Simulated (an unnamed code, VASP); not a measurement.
WS2: VASP beside the unnamed code

```xyz
6
Lattice="3.1459 0.0000 0.0000 -1.5729 2.7244 0.0000 0.0000 0.0000 24.0388" Properties=species:S:1:pos:R:3 pbc="T T T"
W     0.0000    1.8163   15.2544
W     1.5729    0.9081    8.7844
S     0.0000    1.8163    7.1863
S     1.5729    0.9081   13.6552
S     0.0000    1.8163   10.3836
S     1.5729    0.9081   16.8525
```

Change from the starting cell: strain +0.0200 x Voigt [0, 0, 1, 0, 0, 0], atoms carried along.

Alike in both runs: task single point; functional PBEsol; k mesh 12 × 12 × 2; occupations gaussian, width 0.05 eV; no spin polarisation.

|  | VASP | unnamed code |
| --- | --- | --- |
| version | VASP 6.6.1 | unnamed code |
| potentials or method | VASP PAW PBE potentials, release 64 (W_sv, S) | scalar-relativistic, plane waves, PAW |
| plane-wave cutoff (eV) | 520 | 420 |
| valence electrons in the cell | 52 | 52 |

```csv
,VASP,unnamed code,unnamed code less VASP
gap on the k mesh at the Fermi level (eV),1.60,1.59,-0.012
least direct gap on the mesh (eV),1.99,1.98,-0.004
rms of the force components (eV/Å),0.278,0.287,+0.0098
```

VASP's potentials were made for PBE, not for PBEsol. Atom by atom the forces differ by 0.010 eV/Å (rms over components).

Neither program's run includes spin-orbit coupling.

Cost of the runs:

|  | VASP | unnamed code |
| --- | --- | --- |
| wall time | not given | 10 s |
| run on | 1 core | 1 thread |
| processor | Intel Xeon 6975P-C (Granite Rapids) | Intel Xeon Platinum 8488C (Sapphire Rapids) |
| launch command | `mpirun -np 1 vasp_std > vasp.out` | `dft run input.yaml --threads 1 --pin off --max-ram 2560MiB --backend cpu --events-out ev --progress --plain --runs-dir out` |

Each time is that of a single run on a shared host, so it is rough. A run may also have computed things that aren't shown. The unnamed code was a development build. These times show the scale of the cost.
